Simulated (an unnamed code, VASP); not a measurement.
KAs2 in VASP and in the unnamed code

Contents of INCAR:

```
SYSTEM = KAs2
PREC = Accurate
ENCUT = 600
EDIFF = 1E-6
ISMEAR = 0
SIGMA = 0.1
LREAL = .False.
LASPH = .True.
NELM = 60
ALGO = Normal
ISIF = 3
LWAVE = .False.
LCHARG = .False.
GGA = PE
IBRION = 2
NSW = 90
EDIFFG = -0.04
```

File KPOINTS:

```
Automatic mesh
0
Gamma
  4 4 4
  0 0 0
```

Contents of POSCAR:

```
KAs2
1.0
    5.3558049600      0.0000000000      0.0000000000
    0.0000000000      6.5367186216      0.0000000000
    0.0000000000      0.0000000000      4.0806592081
K As
2 4
Direct
    0.0000000000      0.0000000000      0.0000000000
    0.5000000000      0.5000000000      0.5000000000
    0.2004000000      0.3787000000      0.0000000000
    0.7996000000      0.6213000000      0.0000000000
    0.7004000000      0.1213000000      0.5000000000
    0.2996000000      0.8787000000      0.5000000000
```

Input for the unnamed code:

```yaml
crystal:
  lattice:
    - [5.35580496, 0.0, 0.0]
    - [0.0, 6.5367186216, 0.0]
    - [0.0, 0.0, 4.0806592081]
  atoms:
    - { symbol: K, position: [0.0, 0.0, 0.0] }
    - { symbol: K, position: [0.5, 0.5, 0.5] }
    - { symbol: As, position: [0.2004, 0.3787, 0.0] }
    - { symbol: As, position: [0.7996, 0.6213, 0.0] }
    - { symbol: As, position: [0.7004, 0.1213, 0.5] }
    - { symbol: As, position: [0.2996, 0.8787, 0.5] }
basis:
  ecutwfc: 420
kpoints:
  mp_grid: { grid: [4, 4, 4] }
hamiltonian:
  xc: pbe
scf:
  occupations: { method: gaussian, width: 0.1 }
  lower_state_search: "off"
output:
  forces: true
  stress: true
  eigenvalues: true
relax:
  adjacent_minimum: "off"
  f_tol: 0.04
  max_steps: 70
  cell: { stress_tol: 0.4 }
```

Alike in both runs: task relaxation of cell and atoms; functional PBE; k mesh 4 × 4 × 4; occupations gaussian, width 0.1 eV; no spin polarisation.

|  | VASP | unnamed code |
| --- | --- | --- |
| version | VASP 6.6.1 | unnamed code |
| potentials or method | VASP PAW PBE potentials, release 64 (K_sv, As), cutoff 600 eV | scalar-relativistic, plane waves, PAW |
| valence electrons in the cell | 38 | 78 |

The unnamed code gave:

```
gap on the k mesh at the Fermi level, each at its own relaxed structure (eV) : none
relaxed volume (Å³/atom)                                                     : 32.56
relaxed cell length with the largest relative difference (Å)                 : 5.038
```

Question: Which values does VASP return?

Answer: gap on the k mesh at the Fermi level, each at its own relaxed structure (eV): none; relaxed volume (Å³/atom): 31.63; relaxed cell length with the largest relative difference (Å): 6.430.

A gap of «none» marks a metal or a gap that the smearing closes. One of these differences is far larger than is usual between the two programs; its cause wasn't traced. VASP's potentials hold 38 valence electrons a cell and the unnamed code's 78, so a difference there can come from the potentials and not from the codes.

The k mesh is coarse, so the values compare programs but aren't converged. Noted on VASP's run: the volume moved by over 15 %.

Run times:

|  | VASP | unnamed code |
| --- | --- | --- |
| wall time | not given | 5.0 min |
| run on | 1 core | 1 thread |
| processor | Intel Xeon Platinum 8559C (Emerald Rapids) | Arm Neoverse V1 |
| launch command | `mpirun -np 1 vasp_std > vasp.out` | `dft run input.yaml --threads 1 --pin off --max-ram 2560MiB --backend cpu --events-out ev --progress --plain --runs-dir out` |

Each run was timed once on a shared host, so it is rough. The unnamed code's time covers its whole relaxation, of 22 steps. The unnamed code was a development build.
